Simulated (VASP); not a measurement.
# As (P6_3/mmc) in VASP: electric field gradients with PBEsol

Aim: the electric field gradients of As with PBEsol.

Everything below comes from runs of VASP 6.6.1. Logs are shortened: lines on timing, memory, paths and dates and some standing lists are left out, and cuts for length are marked.

**1. The cell of the first run**

Symmetry: P6_3/mmc, No. 194, hexagonal system. The conventional cell has a = 2.983 Å, b = 2.983 Å, c = 5.005 Å, α = 90.00°, β = 90.00°, γ = 120.00°. Within 3.9 Å of As (site symmetry -6m2) lie 12 As at 2.98 to 3.04 Å.

This isn't the form of As at room conditions, which is rhombohedral.

**2. Electric field gradients, PBEsol**

Contents of INCAR:

```
PREC = Accurate ; ENCUT = 520
EDIFF = 1E-8 ; ISMEAR = -1
SIGMA = 0.08 ; LREAL = F
LASPH = T ; NELM = 60
ALGO = Normal ; ISIF = 2
LWAVE = F ; LCHARG = F
GGA = PS ; LEFG = T
NBANDS = 12
```

Contents of KPOINTS:

```
regular mesh
0
Gamma
  15 15 8
```

Contents of POSCAR:

```
As
1.0
    2.9825076193      0.0000000000      0.0000000000
   -1.4912538096      2.5829273653      0.0000000000
    0.0000000000      0.0000000000      5.0051600841
As
2
Direct
    0.3333333333      0.6666666667      0.2500000000
    0.6666666667      0.3333333333      0.7500000000
```

Potentials or basis: VASP PAW PBE potentials, release 64 (As).

Command:

```bash
$ cat potpaw_PBE.64/As/POTCAR > POTCAR
$ mpirun -np 1 vasp_std > vasp.out
```

OUTCAR:

```text
PREC = Accurate
   ENCUT = 520
   EDIFF = 1E-8
   ISMEAR = -1
   LREAL = F
   LASPH = T
   NELM = 60
   ISIF = 2
   GGA = PS

 ion  position               nearest neighbor table
   1  0.333  0.667  0.250-
   2  0.667  0.333  0.750-

  LATTYP: Found a hexagonal cell.
 ALAT       =     2.9825076193
 C/A-ratio  =     1.6781717678

  Lattice vectors:

 A1 = (   2.9825076193,   0.0000000000,   0.0000000000)
 A2 = (  -1.4912538096,   2.5829273653,   0.0000000000)
 A3 = (   0.0000000000,   0.0000000000,   5.0051600841)

Analysis of symmetry for initial positions (statically):
=====================================================================
 Subroutine PRICEL returns:
 Original cell was already a primitive cell.

 Routine SETGRP: Setting up the symmetry group for a
 hexagonal supercell.

 Subroutine GETGRP returns: Found 24 space group operations
 (whereof 12 operations were pure point group operations)
 out of a pool of 24 trial point group operations.

The static configuration has the point symmetry D_3d.
 The point group associated with its full space group is D_6h.

Analysis of symmetry for dynamics (positions and initial velocities):
=====================================================================
 Subroutine PRICEL returns:
 Original cell was already a primitive cell.

 Routine SETGRP: Setting up the symmetry group for a
 hexagonal supercell.

 Subroutine GETGRP returns: Found 24 space group operations
 (whereof 12 operations were pure point group operations)
 out of a pool of 24 trial point group operations.

The dynamic configuration has the point symmetry D_3d.
 The point group associated with its full space group is D_6h.

 Subroutine INISYM returns: Found 24 space group operations
 (whereof 12 operations are pure point group operations),
 and found     1 'primitive' translations

----------------------------------------------------------------------------------------

                                     Primitive cell

  volume of cell :      38.5578

  direct lattice vectors                    reciprocal lattice vectors
     2.982507619  0.000000000  0.000000000     0.335288330  0.193578808  0.000000000
    -1.491253810  2.582927365  0.000000000     0.000000000  0.387157616  0.000000000
     0.000000000  0.000000000  5.005160084     0.000000000  0.000000000  0.199793809

  length of vectors
     2.982507619  2.982507619  5.005160084     0.387157616  0.387157616  0.199793809

  position of ions in fractional coordinates (direct lattice)
     0.333333333  0.666666667  0.250000000
     0.666666667  0.333333333  0.750000000

  ion indices of the primitive-cell ions
   primitive index   ion index
                 1           1
                 2           2

----------------------------------------------------------------------------------------

 KPOINTS: regular mesh

Automatic generation of k-mesh.
 Grid dimensions read from file:
 generate k-points for:   15   15    8

 Generating k-lattice:

  Cartesian coordinates                     Fractional coordinates (reciprocal lattice)
     0.022352555  0.012905254  0.000000000     0.066666667 -0.000000000  0.000000000
     0.000000000  0.025810508  0.000000000     0.000000000  0.066666667  0.000000000
     0.000000000  0.000000000  0.024974226     0.000000000  0.000000000  0.125000000

  Length of vectors
     0.025810508  0.025810508  0.024974226

  Shift w.r.t. Gamma in fractional coordinates (k-lattice)
     0.000000000  0.000000000  0.000000000

 Subroutine IBZKPT returns following result:
 ===========================================

 Found    135 irreducible k-points:

 Following reciprocal coordinates:
            Coordinates               Weight
  0.000000  0.000000  0.000000      1.000000
  0.066667  0.000000  0.000000      6.000000
  0.133333 -0.000000  0.000000      6.000000
  0.200000 -0.000000  0.000000      6.000000
  0.266667 -0.000000  0.000000      6.000000
  0.333333 -0.000000  0.000000      6.000000
[... 16 lines left out ...]
  0.333333  0.200000  0.000000     12.000000
  0.400000  0.200000  0.000000      6.000000
 [... further k-points ...]
   k-points           NKPTS =    135   k-points in BZ     NKDIM =    135   number of bands    NBANDS=     12
   number of dos      NEDOS =    301   number of ions     NIONS =      2
   total plane-waves  NPLWV =  23040
   dimension x,y,z NGX =    24 NGY =   24 NGZ =   40
   dimension x,y,z NGXF=    48 NGYF=   48 NGZF=   80
   ions per type =               2
   NGX,Y,Z   is equivalent  to a cutoff of  13.38, 13.38, 13.29 a.u.
   NGXF,Y,Z  is equivalent  to a cutoff of  26.76, 26.76, 26.57 a.u.
 SYSTEM =  unknown system
   PREC   = accura    normal or accurate (medium, high low for compatibility)
   ISTART =      0    job   : 0-new  1-cont  2-samecut
   ICHARG =      2    charge: 1-file 2-atom 10-const
   ISPIN  =      1    spin polarized calculation?
   LNONCOLLINEAR =      F non collinear calculations
   LSORBIT =      F    spin-orbit coupling
   LASPH  =      T    aspherical Exc in radial PAW
   ENCUT  =  520.0 eV  38.22 Ry    6.18 a.u.   5.55  5.55  9.31*2*pi/ulx,y,z
   NELM   =     60;   NELMIN=  2; NELMDL= -5     # of ELM steps
   EDIFF  = 0.1E-07   stopping-criterion for ELM
   LREAL  =      F    real-space projection
   EDIFFG = 0.1E-06   stopping-criterion for IOM
   NSW    =      0    number of steps for IOM
   IBRION =     -1    ionic relax: 0-MD 1-quasi-New 2-CG
   NFREE  =      0    steps in history (QN), initial steepest desc. (CG)
   ISIF   =      2    stress and relaxation
   ISYM   =      2    0-nonsym 1-usesym 2-fastsym
   POTIM  = 0.5000    time-step for ionic-motion
   TEBEG  =    0.0;   TEEND  =   0.0 temperature during run
   PSTRESS=    0.0 pullay stress
   NELECT =      10.0000    total number of electrons
   NUPDOWN=      -1.0000    fix difference up-down
   EMIN   =  10.00;   EMAX   =-10.00  energy-range for DOS
   EFERMI =   0.00;   METHOD = LEGACY
   ISMEAR =    -1;   SIGMA  =   0.08  broadening in eV -4-tet -1-fermi 0-gaus
   EFERMI_NEDOS =   21; number of points for ismear=-14 and -15
   IALGO  =     38    algorithm
   IMIX   =      4    mixing-type and parameters
     AMIX     =   0.40;   BMIX     =  1.00
     AMIX_MAG =   1.60;   BMIX_MAG =  1.00
  volume/ion in A,a.u.               =      19.28       130.10
  Fermi-wavevector in a.u.,A,eV,Ry     =   1.044009  1.972891 14.829736  1.089955
  Thomas-Fermi vector in A             =   2.178743
   LORBIT       =      0    0 simple, 1 ext, 2 COOP (PROOUT), +10 PAW based schemes
   GGA     = PS    functional components
   LHFCALC =     F    Hartree Fock is set to
   AEXX    =    0.0000 exact exchange contribution
   IVDW    =     0    specifies the selected vdW correction
   LEPSILON=     F    determine dielectric tensor
   LRPA    =     F    only Hartree local field effects (RPA)
 non-spin polarized calculation
  energy-cutoff  :      520.00
  volume of cell :       38.56
 maximum number of plane-waves:      1065
 NGX is ok and might be reduce to    24

 number of electron      10.0000001 magnetization

 Free energy of the ion-electron system (eV)
  ---------------------------------------------------
  ext. energy  EPLUGINS =         0.00000000
  ---------------------------------------------------
  free energy    TOTEN  =        -9.34523725 eV

  energy without entropy =       -9.32285555  energy(sigma->0) =       -9.33404640

 E-fermi :   6.3508     XC(G=0): -10.8152

 val. band max:        6.3283804074   @ k =   0.4667  -0.0000   0.0000
 cond. band min:       6.3566125440   @ k =   0.1333   0.1333   0.3750
 fundamental gap:      0.0282321365
 Fermi energy:         6.3507967208

 k-point     1 :       0.0000    0.0000    0.0000
  band No.  band energies     occupation
      1      -8.7690      2.00000
      2      -4.7052      2.00000
      3      -0.4588      2.00000
      4      10.5188      0.00000
      5      10.5188      0.00000
      6      11.6001      0.00000
      7      12.0329      0.00000
      8      12.0329      0.00000
      9      16.0155      0.00000
     10      17.6906      0.00000
     11      18.6003      0.00000
     12      18.6003      0.00000

 k-point     2 :       0.0667    0.0000    0.0000
  band No.  band energies     occupation
      1      -8.6751      2.00000
      2      -4.6212      2.00000
      3      -0.3627      2.00000
      4       9.6079      0.00000
      5      10.1910      0.00000
      6      11.5452      0.00000
      7      11.5504      0.00000
      8      12.0620      0.00000
      9      16.4774      0.00000
     10      17.4182      0.00000
     11      18.3677      0.00000
     12      18.7865      0.00000

 k-point     3 :       0.1333   -0.0000    0.0000
  band No.  band energies     occupation
      1      -8.3944      2.00000
      2      -4.3728      2.00000
      3      -0.0757      2.00000
      4       7.7656      0.00000
      5       9.5081      0.00000
      6      10.2962      0.00000
      7      11.3510      0.00000
      8      11.9293      0.00000
      9      15.6063      0.00000
     10      18.2022      0.00000
     11      18.5248      0.00000
     12      18.7368      0.00000
[... 286 lines left out ...]
 k-point    23 :       0.3333    0.2000    0.0000
  band No.  band energies     occupation
      1      -4.5469      2.00000
      2      -2.5057      2.00000
      3       1.5335      2.00000
      4       3.0419      2.00000
      5       3.8481      2.00000
      6       4.5485      2.00000
      7       6.8460      0.00409
      8       7.0074      0.00055
      9      12.1206      0.00000
     10      16.9073      0.00000
     11      19.3868      0.00000
     12      20.5262      0.00000

 k-point    24 :       0.4000    0.2000    0.0000
  band No.  band energies     occupation
      1      -3.9674      2.00000
      2      -2.8291      2.00000
      3       1.3980      2.00000
      4       3.1451      2.00000
      5       3.9027      2.00000
      6       4.4256      2.00000
      7       6.2121      1.69981
      8       6.8930      0.00228
      9      11.9327      0.00000
     10      16.8284      0.00000
     11      19.8008      0.00000
     12      20.7405      0.00000

 [... further k-points ...]

------------------------ aborting loop because EDIFF is reached ----------------------------------------

  FORCE on cell =-STRESS in cart. coord.  units (eV):
  Direction    XX          YY          ZZ          XY          YZ          ZX
  --------------------------------------------------------------------------------------
  -------------------------------------------------------------------------------------
  Total       -0.9023167     -0.9023167     -0.9046305     -0.0000000      0.0000000      0.0000000
  in kB      -37.4936606    -37.4936606    -37.5898051     -0.0000000      0.0000000      0.0000000
  external PRESSURE =     -37.5257088 kB  Pullay stress =       0.0000000 kB

 VOLUME and BASIS-vectors are now :
 -----------------------------------------------------------------------------
  energy-cutoff  :      520.00
  volume of cell :       38.56
      direct lattice vectors                 reciprocal lattice vectors
     2.982507619  0.000000000  0.000000000     0.335288330  0.193578808  0.000000000
    -1.491253810  2.582927365  0.000000000     0.000000000  0.387157616  0.000000000
     0.000000000  0.000000000  5.005160084     0.000000000  0.000000000  0.199793809

 POSITION                                       TOTAL-FORCE (eV/Angst)
 -----------------------------------------------------------------------------------
     -0.00000      1.72195      1.25129         0.000000     -0.000000      0.000000
      1.49125      0.86098      3.75387        -0.000000      0.000000      0.000000
 -----------------------------------------------------------------------------------
    total drift:                               -0.000000      0.000000     -0.000000

  FREE ENERGIE OF THE ION-ELECTRON SYSTEM (eV)
  ---------------------------------------------------
  free  energy   TOTEN  =        -9.3452372514 eV

  energy  without entropy=       -9.3228555538  energy(sigma->0) =       -9.33404640

 Electric field gradients (V/A^2)
---------------------------------------------------------------------
 ion       V_xx      V_yy      V_zz      V_xy      V_xz      V_yz
---------------------------------------------------------------------
   1      -0.183    -0.183     0.367    -0.000     0.000    -0.000
   2      -0.183    -0.183     0.367    -0.000    -0.000     0.000
---------------------------------------------------------------------

 Electric field gradients after diagonalization (V/A^2)
 (convention: |V_zz| > |V_xx| > |V_yy|)
----------------------------------------------------------------------
 ion       V_xx      V_yy      V_zz     asymmetry (V_yy - V_xx)/ V_zz
----------------------------------------------------------------------
   1      -0.183    -0.183     0.367       0.001
   2      -0.183    -0.183     0.367       0.001
----------------------------------------------------------------------

           NMR quadrupolar parameters

 Cq : quadrupolar parameter    Cq=e*Q*V_zz/h
 eta: asymmetry parameters     (V_yy - V_xx)/ V_zz
 Q  : nuclear electric quadrupole moment in mb (millibarn)
----------------------------------------------------------------------
 ion       Cq(MHz)       eta       Q (mb)
----------------------------------------------------------------------
   1       0.001       0.001       1.000
   2       0.001       0.001       1.000
----------------------------------------------------------------------
```

Wall time 28 s (1 thread of Intel Xeon Platinum 8488C (Sapphire Rapids), shared host); peak memory 0.19 GiB.

What came out:

```yaml
Free_energy: -9.3452 eV
Pressure: -3.8 GPa
Band_gap_on_the_k_mesh: zero (bands 5 and 6 overlap by 8.74 eV)
Largest_electric_field_gradient_by_atom: As +0.4 V/Å²
```

Electric field gradients, principal values (V/Å²):
```
atom   least  middle  greatest (by size)
1 As  -0.183  -0.183               0.367
2 As  -0.183  -0.183               0.367
```

Caveat: the cell stands under tension; without QUAD_EFG the Cq values of the log hold for a quadrupole moment of 1 mb, not for the nuclei; the PAW data sets were made with another functional, which shifts forces and pressure a little.

The gap in the log of VASP goes by the Fermi energy; the results here count the filled bands.